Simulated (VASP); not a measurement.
# B2N3O (P-3m1) in VASP: further runs

Runs on B2N3O. Level: PBE. Tasks: single point, relaxation of cell and atoms.

Program: VASP 6.6.1. These are calculated values, not measurements. Logs are shortened: lines on timing, memory, paths and dates and some standing lists are left out, and cuts for length are marked.

**1. The cell of the first run**

Symmetry: P-3m1, No. 164, trigonal system. The conventional cell has a = 3.555 Å, b = 3.555 Å, c = 6.136 Å, α = 90.00°, β = 90.00°, γ = 120.00°. B (site symmetry 3m) has 1 O at 1.45 Å and 1 N at 1.62 Å within 1.9 Å. N (site symmetry 3m) has 3 O at 2.10 Å and 3 N at 2.24 Å and 6 B at 2.28 to 2.80 Å within 2.8 Å. Within 2.2 Å of N (site symmetry -3m) lie 2 B at 1.62 Å. O (site symmetry -3m) has 2 B at 1.45 Å within 1.9 Å.

The cell was generated, and may not be a known phase.

**2. Single point, PBE**

Contents of INCAR:

```
SYSTEM = B2N3O
ALGO = Normal
EDIFF = 1E-6
ENCUT = 520
GGA = PE
ISIF = 2
ISMEAR = 0
LASPH = .True.
LCHARG = .True.
LELF = .True.
LREAL = .False.
LVHAR = .True.
LWAVE = .False.
NBANDS = 22
NELM = 80
PREC = Accurate
SIGMA = 0.1
```

Contents of KPOINTS:

```
k-points
0
Gamma
  6 6 4
  0 0 0
```

Contents of POSCAR:

```
B2N3O
1.0
    3.5549236200      0.0000000000      0.0000000000
   -1.7774618100      3.0786541700      0.0000000000
    0.0000000000      0.0000000000      6.1362782300
B N O
2 3 1
Direct
    0.0000000000      0.0000000000      0.7635365100
    0.0000000000      0.0000000000      0.2364634900
    0.3333333300      0.6666666700      0.0739118300
    0.6666666700      0.3333333300      0.9260881700
    0.0000000000      0.0000000000      0.5000000000
    0.0000000000      0.0000000000      0.0000000000
```

Potentials or basis: VASP PAW PBE potentials, release 64 (B, N, O).

Command:

```sh
cat potpaw_PBE.64/B/POTCAR potpaw_PBE.64/N/POTCAR potpaw_PBE.64/O/POTCAR > POTCAR
mpirun -np 1 vasp_std > vasp.out
```

OUTCAR:

```text
SYSTEM = B2N3O
   EDIFF = 1E-6
   ENCUT = 520
   GGA = PE
   ISIF = 2
   ISMEAR = 0
   LASPH = .True.
   LREAL = .False.
   NELM = 80
   PREC = Accurate

 ion  position               nearest neighbor table
   1  0.000  0.000  0.764-   6 1.45   5 1.62
   2  0.000  0.000  0.236-   6 1.45   5 1.62
   3  0.333  0.667  0.074-
   4  0.667  0.333  0.926-
   5  0.000  0.000  0.500-   1 1.62   2 1.62
   6  0.000  0.000  0.000-   1 1.45   2 1.45

  LATTYP: Found a hexagonal cell.
 ALAT       =     3.5549236200
 C/A-ratio  =     1.7261350414

  Lattice vectors:

 A1 = (   3.5549236200,   0.0000000000,   0.0000000000)
 A2 = (  -1.7774618100,   3.0786541700,   0.0000000000)
 A3 = (   0.0000000000,   0.0000000000,   6.1362782300)

Analysis of symmetry for initial positions (statically):
=====================================================================
 Subroutine PRICEL returns:
 Original cell was already a primitive cell.

 Routine SETGRP: Setting up the symmetry group for a
 hexagonal supercell.

 Subroutine GETGRP returns: Found 12 space group operations
 (whereof 12 operations were pure point group operations)
 out of a pool of 24 trial point group operations.

The static configuration has the point symmetry D_3d.

Analysis of symmetry for dynamics (positions and initial velocities):
=====================================================================
 Subroutine PRICEL returns:
 Original cell was already a primitive cell.

 Routine SETGRP: Setting up the symmetry group for a
 hexagonal supercell.

 Subroutine GETGRP returns: Found 12 space group operations
 (whereof 12 operations were pure point group operations)
 out of a pool of 24 trial point group operations.

The dynamic configuration has the point symmetry D_3d.

 Subroutine INISYM returns: Found 12 space group operations
 (whereof 12 operations are pure point group operations),
 and found     1 'primitive' translations

----------------------------------------------------------------------------------------

                                     Primitive cell

  volume of cell :      67.1578

  direct lattice vectors                    reciprocal lattice vectors
     3.554923620  0.000000000  0.000000000     0.281299996  0.162408628  0.000000000
    -1.777461810  3.078654170  0.000000000     0.000000000  0.324817256  0.000000000
     0.000000000  0.000000000  6.136278230     0.000000000  0.000000000  0.162965231

  length of vectors
     3.554923620  3.554923626  6.136278230     0.324817257  0.324817256  0.162965231

  position of ions in fractional coordinates (direct lattice)
     0.000000000  0.000000000  0.763536510
     0.000000000  0.000000000  0.236463490
     0.333333330  0.666666670  0.073911830
     0.666666670  0.333333330  0.926088170
     0.000000000  0.000000000  0.500000000
     0.000000000  0.000000000  0.000000000

  ion indices of the primitive-cell ions
   primitive index   ion index
                 1           1
                 2           2
                 3           3
                 4           4
                 5           5
                 6           6

----------------------------------------------------------------------------------------

 KPOINTS: k-points

Automatic generation of k-mesh.
 Grid dimensions read from file:
 generate k-points for:    6    6    4

 Generating k-lattice:

  Cartesian coordinates                     Fractional coordinates (reciprocal lattice)
     0.046883333  0.027068105  0.000000000     0.166666667 -0.000000000  0.000000000
     0.000000000  0.054136209  0.000000000     0.000000000  0.166666667  0.000000000
     0.000000000  0.000000000  0.040741308     0.000000000  0.000000000  0.250000000

  Length of vectors
     0.054136209  0.054136209  0.040741308

  Shift w.r.t. Gamma in fractional coordinates (k-lattice)
     0.000000000  0.000000000  0.000000000

 Subroutine IBZKPT returns following result:
 ===========================================

 Found     24 irreducible k-points:

 Following reciprocal coordinates:
            Coordinates               Weight
  0.000000  0.000000  0.000000      1.000000
  0.166667  0.000000  0.000000      6.000000
  0.333333  0.000000  0.000000      6.000000
  0.500000  0.000000  0.000000      3.000000
  0.166667  0.166667  0.000000      6.000000
  0.333333  0.166667  0.000000     12.000000
[... 16 lines left out ...]
  0.333333  0.166667  0.500000     12.000000
  0.333333  0.333333  0.500000      2.000000
   k-points           NKPTS =     24   k-points in BZ     NKDIM =     24   number of bands    NBANDS=     22
   number of dos      NEDOS =    301   number of ions     NIONS =      6
   total plane-waves  NPLWV =  37632
   dimension x,y,z NGX =    28 NGY =   28 NGZ =   48
   dimension x,y,z NGXF=    56 NGYF=   56 NGZF=   96
   ions per type =               2   3   1
   NGX,Y,Z   is equivalent  to a cutoff of  13.09, 13.09, 13.00 a.u.
   NGXF,Y,Z  is equivalent  to a cutoff of  26.19, 26.19, 26.01 a.u.
 SYSTEM =  B2N3O
   PREC   = accura    normal or accurate (medium, high low for compatibility)
   ISTART =      0    job   : 0-new  1-cont  2-samecut
   ICHARG =      2    charge: 1-file 2-atom 10-const
   ISPIN  =      1    spin polarized calculation?
   LNONCOLLINEAR =      F non collinear calculations
   LSORBIT =      F    spin-orbit coupling
   LASPH  =      T    aspherical Exc in radial PAW
   ENCUT  =  520.0 eV  38.22 Ry    6.18 a.u.   6.61  6.61 11.41*2*pi/ulx,y,z
   NELM   =     80;   NELMIN=  2; NELMDL= -5     # of ELM steps
   EDIFF  = 0.1E-05   stopping-criterion for ELM
   LREAL  =      F    real-space projection
   EDIFFG = 0.1E-04   stopping-criterion for IOM
   NSW    =      0    number of steps for IOM
   IBRION =     -1    ionic relax: 0-MD 1-quasi-New 2-CG
   NFREE  =      0    steps in history (QN), initial steepest desc. (CG)
   ISIF   =      2    stress and relaxation
   ISYM   =      2    0-nonsym 1-usesym 2-fastsym
   POTIM  = 0.5000    time-step for ionic-motion
   TEBEG  =    0.0;   TEEND  =   0.0 temperature during run
   PSTRESS=    0.0 pullay stress
   NELECT =      27.0000    total number of electrons
   NUPDOWN=      -1.0000    fix difference up-down
   EMIN   =  10.00;   EMAX   =-10.00  energy-range for DOS
   EFERMI =   0.00;   METHOD = LEGACY
   ISMEAR =     0;   SIGMA  =   0.10  broadening in eV -4-tet -1-fermi 0-gaus
   EFERMI_NEDOS =   21; number of points for ismear=-14 and -15
   IALGO  =     38    algorithm
   IMIX   =      4    mixing-type and parameters
     AMIX     =   0.40;   BMIX     =  1.00
     AMIX_MAG =   1.60;   BMIX_MAG =  1.00
  volume/ion in A,a.u.               =      11.19        75.53
  Fermi-wavevector in a.u.,A,eV,Ry     =   1.208270  2.283299 19.863370  1.459917
  Thomas-Fermi vector in A             =   2.343883
   LORBIT       =      0    0 simple, 1 ext, 2 COOP (PROOUT), +10 PAW based schemes
   GGA     = PE    functional components
   LHFCALC =     F    Hartree Fock is set to
   AEXX    =    0.0000 exact exchange contribution
   IVDW    =     0    specifies the selected vdW correction
   LEPSILON=     F    determine dielectric tensor
   LRPA    =     F    only Hartree local field effects (RPA)
 non-spin polarized calculation
 Gauss-broadening in eV      SIGMA  =   0.10
  energy-cutoff  :      520.00
  volume of cell :       67.16
 maximum number of plane-waves:      1834
 NGX is ok and might be reduce to    28

 number of electron      27.0000008 magnetization

 Free energy of the ion-electron system (eV)
  ---------------------------------------------------
  ext. energy  EPLUGINS =         0.00000000
  ---------------------------------------------------
  free energy    TOTEN  =       -30.80779126 eV

  energy without entropy =      -30.79820505  energy(sigma->0) =      -30.80299815

 E-fermi :   1.7688     XC(G=0):  -9.7414

 val. band max:        1.6322053912   @ k =   0.0000   0.3333   0.2500
 cond. band min:       1.7800892649   @ k =   0.3333   0.1667   0.2500
 fundamental gap:      0.1478838737
 Fermi energy:         1.7688232380

 k-point     1 :       0.0000    0.0000    0.0000
  band No.  band energies     occupation
      1     -21.1670      2.00000
      2     -12.5187      2.00000
      3     -11.5951      2.00000
      4     -11.3950      2.00000
      5      -7.6569      2.00000
      6      -5.2394      2.00000
[... 14 lines left out ...]
     21       8.2691      0.00000
     22       9.0335      0.00000

 k-point     2 :       0.1667    0.0000    0.0000
  band No.  band energies     occupation
      1     -21.0465      2.00000
      2     -12.5358      2.00000
      3     -11.8667      2.00000
      4     -11.2617      2.00000
      5      -8.2463      2.00000
      6      -5.6262      2.00000
[... 14 lines left out ...]
     21       8.2050      0.00000
     22       9.0263      0.00000

 k-point     3 :       0.3333    0.0000    0.0000
  band No.  band energies     occupation
      1     -20.7841      2.00000
      2     -12.8592      2.00000
      3     -12.0734      2.00000
      4     -10.9363      2.00000
      5      -9.3152      2.00000
      6      -6.2002      2.00000
[... 14 lines left out ...]
     21       8.0729      0.00000
     22       9.2408      0.00000
[... 476 lines left out ...]
 k-point    23 :       0.3333    0.1667    0.5000
  band No.  band energies     occupation
      1     -20.6429      2.00000
      2     -12.8805      2.00000
      3     -12.1088      2.00000
      4     -11.2556      2.00000
      5      -9.6369      2.00000
      6      -5.6576      2.00000
[... 14 lines left out ...]
     21       7.0463      0.00000
     22       7.3120      0.00000

 k-point    24 :       0.3333    0.3333    0.5000
  band No.  band energies     occupation
      1     -20.5712      2.00000
      2     -12.3060      2.00000
      3     -12.3060      2.00000
      4     -12.0520      2.00000
      5      -9.6528      2.00000
      6      -5.2208      2.00000
[... 14 lines left out ...]
     21       7.1862      0.00000
     22       7.1862      0.00000

------------------------ aborting loop because EDIFF is reached ----------------------------------------

  FORCE on cell =-STRESS in cart. coord.  units (eV):
  Direction    XX          YY          ZZ          XY          YZ          ZX
  --------------------------------------------------------------------------------------
  -------------------------------------------------------------------------------------
  Total        3.3120835      3.3120836    -35.7879832      0.0000000      0.0000000      0.0000000
  in kB       79.0161092     79.0161096   -853.7910215      0.0000000      0.0000000      0.0000000
  external PRESSURE =    -231.9196009 kB  Pullay stress =       0.0000000 kB

 VOLUME and BASIS-vectors are now :
 -----------------------------------------------------------------------------
  energy-cutoff  :      520.00
  volume of cell :       67.16
      direct lattice vectors                 reciprocal lattice vectors
     3.554923620  0.000000000  0.000000000     0.281299996  0.162408628  0.000000000
    -1.777461810  3.078654170  0.000000000     0.000000000  0.324817256  0.000000000
     0.000000000  0.000000000  6.136278230     0.000000000  0.000000000  0.162965231

 POSITION                                       TOTAL-FORCE (eV/Angst)
 -----------------------------------------------------------------------------------
      0.00000      0.00000      4.68527        -0.000000      0.000000     -3.783237
      0.00000      0.00000      1.45101        -0.000000      0.000000      3.783237
     -0.00000      2.05244      0.45354        -0.000000      0.000000      0.551850
      1.77746      1.02622      5.68273         0.000000      0.000000     -0.551850
      0.00000      0.00000      3.06814        -0.000000      0.000000      0.000000
      0.00000      0.00000      0.00000        -0.000000      0.000000      0.000000
 -----------------------------------------------------------------------------------
    total drift:                               -0.000000      0.000000      0.000000

  FREE ENERGIE OF THE ION-ELECTRON SYSTEM (eV)
  ---------------------------------------------------
  free  energy   TOTEN  =       -30.8077912556 eV

  energy  without entropy=      -30.7982050509  energy(sigma->0) =      -30.80299815
```

Wall time 34 s (1 thread of Intel Xeon Platinum 8259CL at 2.50GHz (Skylake/Cascade Lake), shared host); peak memory 0.19 GiB.

Results:

- Free energy: -30.8078 eV
- Pressure: -23.2 GPa
- Largest force: 3.783 eV/Å
- Band gap on the k mesh: zero (an odd number of electrons rules out a gap without spin polarisation)

Forces on the atoms (eV/Å):
```
B    0.000  0.000 -3.783
B    0.000  0.000  3.783
N    0.000  0.000  0.552
N    0.000  0.000 -0.552
N    0.000  0.000  0.000
O    0.000  0.000  0.000
```

Stress tensor (GPa, compression positive):
```
  7.90   0.00   0.00
  0.00   7.90   0.00
  0.00   0.00 -85.38
```

Levels at points of the mesh, in eV from the Fermi level:
| k point | band 10 | band 11 | band 12 | band 13 | band 14 | band 15 | band 16 | band 17 |
| --- | --- | --- | --- | --- | --- | --- | --- | --- |
| (0.00, 0.00, 0.00) | -3.16 | -2.00 | -1.15 | -0.63 | -0.63 | 2.03 | 2.03 | 2.26 |
| (0.50, 0.00, 0.00) | -2.79 | -0.96 | -0.77 | -0.74 | -0.70 | 0.21 | 1.36 | 2.39 |
| (0.00, 0.00, 0.50) | -3.19 | -1.81 | -1.15 | -0.89 | -0.89 | 1.99 | 1.99 | 4.12 |
| (0.50, 0.00, 0.50) | -1.87 | -1.56 | -1.48 | 0.09 | 0.19 | 0.51 | 0.65 | 3.65 |

Caveat: the stress differs along the axes, from -85 to 8 GPa; an odd number of electrons without spin polarisation forces a metal; a magnetic or distorted state may lie lower.

**3. Relaxation of cell and atoms, PBE**

Contents of INCAR:

```
SYSTEM = B2N3O
PREC     = Accurate       ! precision mode
ENCUT    = 600            ! plane-wave cutoff, eV
EDIFF    = 1E-7           ! SCF threshold, eV
ISMEAR   = 0              ! smearing method
SIGMA    = 0.1            ! smearing width, eV
LREAL    = .False.        ! projectors in reciprocal space
LASPH    = .True.         ! aspherical terms in the spheres
NELM     = 100            ! most SCF steps
ALGO     = Normal         ! electronic algorithm
ISIF     = 3              ! what is computed and relaxed
LWAVE    = .False.        ! write WAVECAR
LCHARG   = .False.        ! write CHGCAR
GGA      = PE             ! functional
IBRION   = 2              ! ionic algorithm
NSW      = 90             ! ionic steps
EDIFFG   = -0.04          ! ionic threshold
```

Contents of KPOINTS:

```
regular mesh
0
Gamma
  6 6 4
  0 0 0
```

POSCAR is that of step 2.

Potentials or basis: VASP PAW PBE potentials, release 64 (B, N, O).

Command:

```sh
cat potpaw_PBE.64/B/POTCAR potpaw_PBE.64/N/POTCAR potpaw_PBE.64/O/POTCAR > POTCAR
mpirun -np 1 vasp_std > vasp.out
```

Run time: 7.7 min. Hardware: 1 thread of Intel Xeon Platinum 8259CL at 2.50GHz (Skylake/Cascade Lake), shared host; peak memory 0.21 GiB.

The run converged. Its results:

```
Free energy                           : -35.8748 eV
Relaxed volume                        : 11.45 Å³/atom
Relaxed cell                          : a = 3.905 Å, b = 3.905 Å, c = 5.201 Å, α = 90.00°, β = 90.00°, γ = 120.00°
Space group after relaxing (to 0.1 Å) : P-3m1 (No. 164)
Pressure after relaxing               : 0.3 GPa
Largest force after relaxing          : 0.031 eV/Å
Band gap on the k mesh                : zero (an odd number of electrons rules out a gap without spin polarisation)
```

Forces on the atoms (eV/Å):
```
B    0.000  0.000  0.003
B    0.000  0.000 -0.003
N    0.000  0.000 -0.031
N    0.000  0.000  0.031
N    0.000  0.000  0.000
O    0.000  0.000  0.000
```

Stress tensor (GPa, compression positive):
```
0.31 0.00 0.00
0.00 0.31 0.00
0.00 0.00 0.22
```

Final structure:
```yaml
crystal:
  lattice:
    - [3.90472, 0.00000, 0.00000]
    - [-1.95236, 3.38159, 0.00000]
    - [0.00000, 0.00000, 5.20089]
  atoms:
    - { symbol: B, position: [0.00000, 0.00000, 0.74991] }
    - { symbol: B, position: [0.00000, 0.00000, 0.25009] }
    - { symbol: N, position: [0.33333, 0.66667, 0.02503] }
    - { symbol: N, position: [0.66667, 0.33333, 0.97497] }
    - { symbol: N, position: [0.00000, 0.00000, 0.50000] }
    - { symbol: O, position: [0.00000, 0.00000, 0.00000] }
```

Levels at points of the mesh, in eV from the Fermi level:
```
           k point  band 11  band 12  band 13  band 14  band 15  band 16
(0.00, 0.00, 0.00)    -2.74    -2.74    -1.86     0.54     2.35     2.39
(0.50, 0.00, 0.00)    -2.69    -1.24    -1.01    -0.51     1.29     1.37
(0.00, 0.00, 0.50)    -2.89    -2.89    -2.18     0.56     2.38     2.38
(0.50, 0.00, 0.50)    -1.50    -1.04    -0.68    -0.67     1.35     1.75
```

Caveat: a cell axis changed by over 15 % at a fixed basis, so the end point is rough; an odd number of electrons without spin polarisation forces a metal; a magnetic or distorted state may lie lower.

The gap in the log of VASP goes by the Fermi energy; the results here count the filled bands.